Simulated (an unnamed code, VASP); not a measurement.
**AlN2: VASP beside the unnamed code**

File INCAR:

```
  PREC = Accurate
  ENCUT = 600
  EDIFF = 1E-6
  ISMEAR = 0
  SIGMA = 0.1
  LREAL = False
  LASPH = True
  NELM = 80
  ALGO = Normal
  ISIF = 3
  LWAVE = False
  LCHARG = False
  GGA = PE
  IBRION = 2
  NSW = 100
  EDIFFG = -0.01
```

The input KPOINTS:

```
Automatic mesh
0
Gamma
  12 12 12
```

File POSCAR:

```
AlN2
1.0
   -2.1430335022      2.1430335022      2.6453752610
    2.1430335022     -2.1430335022      2.6453752610
    2.1430335022      2.1430335022     -2.6453752610
Al N
2 4
Direct
    0.2500000000      0.2500000000      0.0000000000
    0.7500000000      0.7500000000      0.0000000000
    0.6092563659      0.1092563659      0.7185127319
    0.1092563659      0.3907436341      0.5000000000
    0.3907436341      0.8907436341      0.2814872681
    0.8907436341      0.6092563659      0.5000000000
```

Input for the unnamed code:

```yaml
crystal:
  lattice:
    - [-2.1430335022, 2.1430335022, 2.645375261]
    - [2.1430335022, -2.1430335022, 2.645375261]
    - [2.1430335022, 2.1430335022, -2.645375261]
  atoms:
    - { symbol: Al, position: [0.25, 0.25, 0.0] }
    - { symbol: Al, position: [0.75, 0.75, 0.0] }
    - { symbol: "N", position: [0.6092563659, 0.1092563659, 0.7185127319] }
    - { symbol: "N", position: [0.1092563659, 0.3907436341, 0.5] }
    - { symbol: "N", position: [0.3907436341, 0.8907436341, 0.2814872681] }
    - { symbol: "N", position: [0.8907436341, 0.6092563659, 0.5] }
basis:
  ecutwfc: 420
kpoints:
  mp_grid: { grid: [12, 12, 12] }
hamiltonian:
  xc: pbe
scf:
  occupations: { method: gaussian, width: 0.1 }
output:
  forces: true
  stress: true
  eigenvalues: true
relax:
  adjacent_minimum: "off"
  f_tol: 0.01
  max_steps: 80
  cell: { stress_tol: 0.05 }
```

Alike in both runs: task relaxation of cell and atoms; functional PBE; k mesh 12 × 12 × 12; occupations gaussian, width 0.1 eV; no spin polarisation.

|  | VASP | unnamed code |
| --- | --- | --- |
| version | VASP 6.6.1 | unnamed code |
| potentials or method | VASP PAW PBE potentials, release 64 (Al, N) | scalar-relativistic, plane waves, PAW |
| plane-wave cutoff (eV) | 600 | 420 |
| valence electrons in the cell | 26 | 26 |

|  | VASP | unnamed code | unnamed code less VASP |
| --- | --- | --- | --- |
| gap on the k mesh at the Fermi level, each at its own relaxed structure (eV) | none | none | - |
| relaxed volume (Å³/atom) | 8.09 | 8.11 | +0.018 |
| relaxed length of the cell vector where the two differ most in proportion (Å) | 4.020 | 4.023 | +0.0033 |

A gap of «none» marks a metal or a gap that the smearing closes.

How long it took:

- unnamed code: 59 s of wall time on 1 thread of an Arm Neoverse V2, started by `dft run input.yaml --threads 1 --pin off --max-ram 2560MiB --backend cpu --events-out ev --progress --plain --runs-dir out`.

Each time is that of a single run on a host shared with other jobs, which can slow it. The unnamed code's time covers its whole relaxation, of 8 steps. The unnamed code was a development build. These times show the scale of the cost.
